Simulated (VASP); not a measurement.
Runs of VASP 6.6.1 on CsRe3. The structure is that of space group Fm-3m (No. 225), or close to it. The cells are those of the table. 

```csv
task,cell,k mesh,gap on the mesh (eV),pressure (GPa)
single point,"a = 4.603 Å, angles 60.0°, 4 atoms",6 × 6 × 6,none,(a)
relaxation of cell and atoms,"relaxed from a = 6.109 Å, angles 60.0°, 4 atoms",4 × 4 × 4,none,-0.1
single point,"a = 4.626 Å, angles 60.0°, 4 atoms",6 × 6 × 6,none,-0.2
single point,"a = 4.602 Å, angles 60.0°, 4 atoms",4 × 4 × 4,none,3.0
single point,"a = 4.580 Å, angles 60.0°, 4 atoms",6 × 6 × 6,none,6.4
```

Alike in all rows: level PBE+D3(BJ); potentials or basis VASP PAW PBE potentials, release 64 (Cs_sv, Re); no spin polarisation; cutoff (eV) 600; smearing gaussian 0.1 eV.

Q: Estimate the missing entries.

A: (a) 2.9.

Caveats: some runs use coarse meshes; spin-orbit coupling is left out, which moves the levels of the heavy elements; the cell stands under pressure (at least some runs).

A k mesh can miss the band edges, and the runs leave out spin-orbit coupling on Cs, Re.

A gap of «none» marks levels without a gap at the run's occupations.

Wall time of the runs with 4 atoms in the input: PBE+D3(BJ) single point (4 runs), 45 to 58 s each; PBE+D3(BJ) cell relaxation, 8.4 min. They ran on one MPI rank of Intel Xeon 8259CL or Intel Xeon 8481C. Launch command: `mpirun -np 1 vasp_std > vasp.out`. This isn't a like-for-like benchmark. The hosts were shared with other jobs, which can slow a run.
